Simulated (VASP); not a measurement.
# CoH4 (P4_2/mnm) in VASP: single point with PBE

Aim: the single point of CoH4 with PBE.

Program: VASP 6.6.1. These are calculated values, not measurements. Logs are shortened: lines on timing, memory, paths and dates and some standing lists are left out, and cuts for length are marked.

### 1 The cell of the first run

The structure is tetragonal, space group P4_2/mnm (No. 136). The conventional cell has a = 3.928 Å, b = 3.928 Å, c = 3.489 Å, α = 90.00°, β = 90.00°, γ = 90.00°. Within 2.2 Å of Co (site symmetry mmm) lie 8 H at 1.64 Å. Within 2.2 Å of H (site symmetry m) lie 2 Co at 1.64 Å and 6 H at 1.73 to 1.96 Å.

The cell was generated, and may not be a known phase.

### 2 Single point, PBE, collinear spin, ferromagnetic start

Contents of INCAR:

```
ALGO = Normal
EDIFF = 1E-6
ENCUT = 600
GGA = PE
GGA_COMPAT = False
ISIF = 2
ISMEAR = 0
ISPIN = 2
LASPH = True
LCHARG = False
LMAXMIX = 4
LORBIT = 11
LREAL = False
LWAVE = False
MAGMOM = 3 3 0 0 0 0 0 0 0 0
NBANDS = 28
NELM = 200
PREC = Accurate
SIGMA = 0.15
```

Contents of KPOINTS:

```
k-points
0
Gamma
  3 3 3
```

Contents of POSCAR:

```
CoH4
1.0
    3.9277837107      0.0000000000      0.0000000000
    0.0000000000      3.9277837107      0.0000000000
    0.0000000000      0.0000000000      3.4894406991
Co H
2 8
Direct
    0.0000000000      0.0000000000      0.0000000000
    0.5000000000      0.5000000000      0.5000000000
    0.2507268476      0.2507268476      0.2480792952
    0.7492731524      0.7492731524      0.2480792952
    0.2492731524      0.7507268476      0.7480792952
    0.7507268476      0.2492731524      0.7480792952
    0.2492731524      0.7507268476      0.2519207048
    0.7507268476      0.2492731524      0.2519207048
    0.2507268476      0.2507268476      0.7519207048
    0.7492731524      0.7492731524      0.7519207048
```

Potentials or basis: VASP PAW PBE potentials, release 64 (Co, H).

Launch:

```
$ cat potpaw_PBE.64/Co/POTCAR potpaw_PBE.64/H/POTCAR > POTCAR
$ mpirun -np 1 vasp_std > vasp.out
```

OUTCAR:

```text
EDIFF = 1E-6
   ENCUT = 600
   GGA = PE
   ISIF = 2
   ISMEAR = 0
   ISPIN = 2
   LASPH = True
   LORBIT = 11
   LREAL = False
   NELM = 200
   PREC = Accurate

 ion  position               nearest neighbor table
   1  0.000  0.000  0.000-   3 1.64   4 1.64   9 1.64  10 1.64   7 1.64   8 1.64   5 1.64   6 1.64

   2  0.500  0.500  0.500-   5 1.64   6 1.64   7 1.64   8 1.64   3 1.64   4 1.64   9 1.64  10 1.64

   3  0.251  0.251  0.248-   1 1.64   2 1.64
   4  0.749  0.749  0.248-   1 1.64   2 1.64
   5  0.249  0.751  0.748-   2 1.64   1 1.64
   6  0.751  0.249  0.748-   2 1.64   1 1.64
   7  0.249  0.751  0.252-   2 1.64   1 1.64
   8  0.751  0.249  0.252-   2 1.64   1 1.64
   9  0.251  0.251  0.752-   1 1.64   2 1.64
  10  0.749  0.749  0.752-   1 1.64   2 1.64

  LATTYP: Found a simple tetragonal cell.
 ALAT       =     3.9277837107
 C/A-ratio  =     0.8883994018

  Lattice vectors:

 A1 = (   3.9277837107,   0.0000000000,   0.0000000000)
 A2 = (   0.0000000000,   3.9277837107,   0.0000000000)
 A3 = (   0.0000000000,   0.0000000000,   3.4894406991)

Analysis of symmetry for initial positions (statically):
=====================================================================
 Subroutine PRICEL returns:
 Original cell was already a primitive cell.

 Routine SETGRP: Setting up the symmetry group for a
 simple tetragonal supercell.

 Subroutine GETGRP returns: Found 16 space group operations
 (whereof  8 operations were pure point group operations)
 out of a pool of 16 trial point group operations.

The static configuration has the point symmetry D_2h.
 The point group associated with its full space group is D_4h.

Analysis of symmetry for dynamics (positions and initial velocities):
=====================================================================
 Subroutine PRICEL returns:
 Original cell was already a primitive cell.

 Routine SETGRP: Setting up the symmetry group for a
 simple tetragonal supercell.

 Subroutine GETGRP returns: Found 16 space group operations
 (whereof  8 operations were pure point group operations)
 out of a pool of 16 trial point group operations.

The dynamic configuration has the point symmetry D_2h.
 The point group associated with its full space group is D_4h.

Analysis of structural, dynamic, and magnetic symmetry:
=====================================================================
 Subroutine PRICEL returns:
 Original cell was already a primitive cell.

 Routine SETGRP: Setting up the symmetry group for a
 simple tetragonal supercell.

 Subroutine GETGRP returns: Found 16 space group operations
 (whereof  8 operations were pure point group operations)
 out of a pool of 16 trial point group operations.

The overall configuration has the point symmetry D_2h.
 The point group associated with its full space group is D_4h.

 Subroutine INISYM returns: Found 16 space group operations
 (whereof  8 operations are pure point group operations),
 and found     1 'primitive' translations

----------------------------------------------------------------------------------------

                                     Primitive cell

  volume of cell :      53.8333

  direct lattice vectors                    reciprocal lattice vectors
     3.927783711  0.000000000  0.000000000     0.254596504  0.000000000  0.000000000
     0.000000000  3.927783711  0.000000000     0.000000000  0.254596504  0.000000000
     0.000000000  0.000000000  3.489440699     0.000000000  0.000000000  0.286578878

  length of vectors
     3.927783711  3.927783711  3.489440699     0.254596504  0.254596504  0.286578878

  position of ions in fractional coordinates (direct lattice)
     0.000000000  0.000000000  0.000000000
     0.500000000  0.500000000  0.500000000
     0.250726848  0.250726848  0.248079295
     0.749273152  0.749273152  0.248079295
     0.249273152  0.750726848  0.748079295
     0.750726848  0.249273152  0.748079295
     0.249273152  0.750726848  0.251920705
     0.750726848  0.249273152  0.251920705
[... 57 lines left out ...]
   NGXF,Y,Z  is equivalent  to a cutoff of  27.09, 27.09, 26.68 a.u.
 SYSTEM =  unknown system
   PREC   = accura    normal or accurate (medium, high low for compatibility)
   ISTART =      0    job   : 0-new  1-cont  2-samecut
   ICHARG =      2    charge: 1-file 2-atom 10-const
   ISPIN  =      2    spin polarized calculation?
   LNONCOLLINEAR =      F non collinear calculations
   LSORBIT =      F    spin-orbit coupling
   LASPH  =      T    aspherical Exc in radial PAW
   ENCUT  =  600.0 eV  44.10 Ry    6.64 a.u.   7.84  7.84  6.97*2*pi/ulx,y,z
   NELM   =    200;   NELMIN=  2; NELMDL= -5     # of ELM steps
   EDIFF  = 0.1E-05   stopping-criterion for ELM
   LREAL  =      F    real-space projection
   EDIFFG = 0.1E-04   stopping-criterion for IOM
   NSW    =      0    number of steps for IOM
   IBRION =     -1    ionic relax: 0-MD 1-quasi-New 2-CG
   NFREE  =      0    steps in history (QN), initial steepest desc. (CG)
   ISIF   =      2    stress and relaxation
   ISYM   =      2    0-nonsym 1-usesym 2-fastsym
   POTIM  = 0.5000    time-step for ionic-motion
   TEBEG  =    0.0;   TEEND  =   0.0 temperature during run
   PSTRESS=    0.0 pullay stress
   NELECT =      26.0000    total number of electrons
   NUPDOWN=      -1.0000    fix difference up-down
   EMIN   =  10.00;   EMAX   =-10.00  energy-range for DOS
   EFERMI =   0.00;   METHOD = LEGACY
   ISMEAR =     0;   SIGMA  =   0.15  broadening in eV -4-tet -1-fermi 0-gaus
   EFERMI_NEDOS =   21; number of points for ismear=-14 and -15
   IALGO  =     38    algorithm
   IMIX   =      4    mixing-type and parameters
     AMIX     =   0.40;   BMIX     =  1.00
     AMIX_MAG =   1.60;   BMIX_MAG =  1.00
  volume/ion in A,a.u.               =       5.38        36.33
  Fermi-wavevector in a.u.,A,eV,Ry     =   1.284445  2.427250 22.446890  1.649800
  Thomas-Fermi vector in A             =   2.416639
   LORBIT       =     11    0 simple, 1 ext, 2 COOP (PROOUT), +10 PAW based schemes
   GGA     = PE    functional components
   LHFCALC =     F    Hartree Fock is set to
   AEXX    =    0.0000 exact exchange contribution
   IVDW    =     0    specifies the selected vdW correction
   LEPSILON=     F    determine dielectric tensor
   LRPA    =     F    only Hartree local field effects (RPA)
 spin polarized calculation
 Gauss-broadening in eV      SIGMA  =   0.15
  energy-cutoff  :      600.00
  volume of cell :       53.83
 maximum number of plane-waves:      1811
 NGX is ok and might be reduce to    32

 number of electron      25.9999996 magnetization       0.4621409

 Free energy of the ion-electron system (eV)
  ---------------------------------------------------
  ext. energy  EPLUGINS =         0.00000000
  ---------------------------------------------------
  free energy    TOTEN  =       -36.75543207 eV

  energy without entropy =      -36.71383624  energy(sigma->0) =      -36.73463416

 E-fermi :   3.3457     XC(G=0): -10.9520

 val. band max:        3.3408737757   @ k =   0.3333   0.3333   0.3333
 cond. band min:       3.4911766869   @ k =   0.3333   0.0000   0.3333
 fundamental gap:      0.1503029112
 Fermi energy:         3.3456716691

 spin component 1

 k-point     1 :       0.0000    0.0000    0.0000
  band No.  band energies     occupation
      1      -7.3690      1.00000
      2      -0.9770      1.00000
      3      -0.9110      1.00000
      4      -0.9110      1.00000
      5       0.0366      1.00000
      6       0.0366      1.00000
[... 157 lines left out ...]
     24      18.2961      0.00000
     25      19.3475      0.00000
 Fermi energy:         3.3456716691

 spin component 2

 k-point     1 :       0.0000    0.0000    0.0000
  band No.  band energies     occupation
      1      -7.3539      1.00000
      2      -0.9071      1.00000
      3      -0.9071      1.00000
      4      -0.8761      1.00000
      5       0.2588      1.00000
      6       0.2588      1.00000
[... 157 lines left out ...]
     24      18.3310      0.00000
     25      19.3879      0.00000
 [bands above 25 left out]

------------------------ aborting loop because EDIFF is reached ----------------------------------------

  FORCE on cell =-STRESS in cart. coord.  units (eV):
  Direction    XX          YY          ZZ          XY          YZ          ZX
  --------------------------------------------------------------------------------------
  -------------------------------------------------------------------------------------
  Total       -0.0390010     -0.0390010     -0.3049358      0.0000000      0.0000000      0.0000000
  in kB       -1.1607420     -1.1607420     -9.0754482      0.0000000      0.0000000      0.0000000
  external PRESSURE =      -3.7989774 kB  Pullay stress =       0.0000000 kB

 VOLUME and BASIS-vectors are now :
 -----------------------------------------------------------------------------
  energy-cutoff  :      600.00
  volume of cell :       53.83
      direct lattice vectors                 reciprocal lattice vectors
     3.927783711  0.000000000  0.000000000     0.254596504  0.000000000  0.000000000
     0.000000000  3.927783711  0.000000000     0.000000000  0.254596504  0.000000000
     0.000000000  0.000000000  3.489440699     0.000000000  0.000000000  0.286578878

 POSITION                                       TOTAL-FORCE (eV/Angst)
 -----------------------------------------------------------------------------------
      0.00000      0.00000      0.00000         0.000000     -0.000000     -0.000000
      1.96389      1.96389      1.74472         0.000000     -0.000000     -0.000000
      0.98480      0.98480      0.86566        -0.003560     -0.003560     -0.000256
      2.94298      2.94298      0.86566         0.003560      0.003560     -0.000256
      0.97909      2.94869      2.61038         0.003560     -0.003560     -0.000256
      2.94869      0.97909      2.61038        -0.003560      0.003560     -0.000256
      0.97909      2.94869      0.87906         0.003560     -0.003560      0.000256
      2.94869      0.97909      0.87906        -0.003560      0.003560      0.000256
      0.98480      0.98480      2.62378        -0.003560     -0.003560      0.000256
      2.94298      2.94298      2.62378         0.003560      0.003560      0.000256
 -----------------------------------------------------------------------------------
    total drift:                                0.000000      0.000000     -0.000000

  FREE ENERGIE OF THE ION-ELECTRON SYSTEM (eV)
  ---------------------------------------------------
  free  energy   TOTEN  =       -36.7554320730 eV

  energy  without entropy=      -36.7138362392  energy(sigma->0) =      -36.73463416

 total charge

# of ion       s       p       d       tot
------------------------------------------
    1        0.496   0.566   7.459   8.522
    2        0.496   0.566   7.459   8.522
    3        0.512   0.020   0.000   0.532
    4        0.512   0.020   0.000   0.532
    5        0.512   0.020   0.000   0.532
    6        0.512   0.020   0.000   0.532
    7        0.512   0.020   0.000   0.532
    8        0.512   0.020   0.000   0.532
    9        0.512   0.020   0.000   0.532
   10        0.512   0.020   0.000   0.532
--------------------------------------------------
tot          5.092   1.292  14.918  21.302

 magnetization (x)

# of ion       s       p       d       tot
------------------------------------------
    1        0.014   0.005   0.215   0.234
    2        0.014   0.005   0.215   0.234
    3       -0.002   0.001   0.000  -0.002
    4       -0.002   0.001   0.000  -0.002
    5       -0.002   0.001   0.000  -0.002
    6       -0.002   0.001   0.000  -0.002
    7       -0.002   0.001   0.000  -0.002
    8       -0.002   0.001   0.000  -0.002
    9       -0.002   0.001   0.000  -0.002
   10       -0.002   0.001   0.000  -0.002
--------------------------------------------------
tot          0.010   0.016   0.430   0.456
```

It took 36 s on 1 thread of Intel Xeon 8481C, shared host; peak memory 0.19 GiB.

What came out:

| Property | Result |
| --- | --- |
| Free energy | -36.7554 eV |
| Pressure | -0.4 GPa |
| Largest force | 0.005 eV/Å |
| Net moment | 0.46 μB per cell |
| Site moments | Co +0.23; H -0.00 μB |
| Valence electrons inside the program's atomic spheres | Co 8.52; H 0.53 |

Forces in eV/Å, atoms in the order of the input:
```
Co   0.000  0.000  0.000
Co   0.000  0.000  0.000
H   -0.004 -0.004  0.000
H    0.004  0.004  0.000
H    0.004 -0.004  0.000
H   -0.004  0.004  0.000
H    0.004 -0.004  0.000
H   -0.004  0.004  0.000
H   -0.004 -0.004  0.000
H    0.004  0.004  0.000
```

Caveat: the k points lie up to 0.60 Å⁻¹ apart.
